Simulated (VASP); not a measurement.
MgSe: single point with r2SCAN

Crystal: MgSe.

```
CELL_PARAMETERS angstrom
0.00000 2.73628 2.73628
2.73628 0.00000 2.73628
2.73628 2.73628 0.00000
ATOMIC_POSITIONS crystal
Mg 0.00000 0.00000 0.00000
Se 0.50000 0.50000 0.50000
```

```json
{
 "Program": "VASP 6.6.1",
 "Task": "single point",
 "Functional": "r2SCAN",
 "Potentials or basis": "VASP PAW PBE potentials, release 64 (Mg, Se)",
 "Cutoff": "660 eV",
 "k mesh": "8 × 8 × 8",
 "Occupations": "gaussian, width 0.01 eV",
 "Spin": "no spin polarisation"
}
```

```yaml
Pressure: -0.3 GPa
Band_gap_on_the_k_mesh: 2.44 eV (least direct gap 3.41 eV)
```

Levels at points of the mesh, in eV from the valence-band top:
```csv
k point,band 2,band 3,band 4,band 5,band 6,band 7
"(0.00, 0.00, 0.00)",0.00,0.00,0.00,3.41,8.03,8.03
"(0.50, 0.00, 0.00)",-4.91,-0.60,-0.60,4.51,6.70,6.70
"(0.50, 0.50, 0.00)",-4.26,-1.79,-1.79,2.44,4.56,12.74
```

Run time: 110 s on 1 thread of Intel Xeon 8259CL, with other jobs on the host, peak memory 0.19 GiB.

Caveat: the PAW data sets were made with another functional, which shifts forces and pressure a little. A k mesh can miss the band edges.
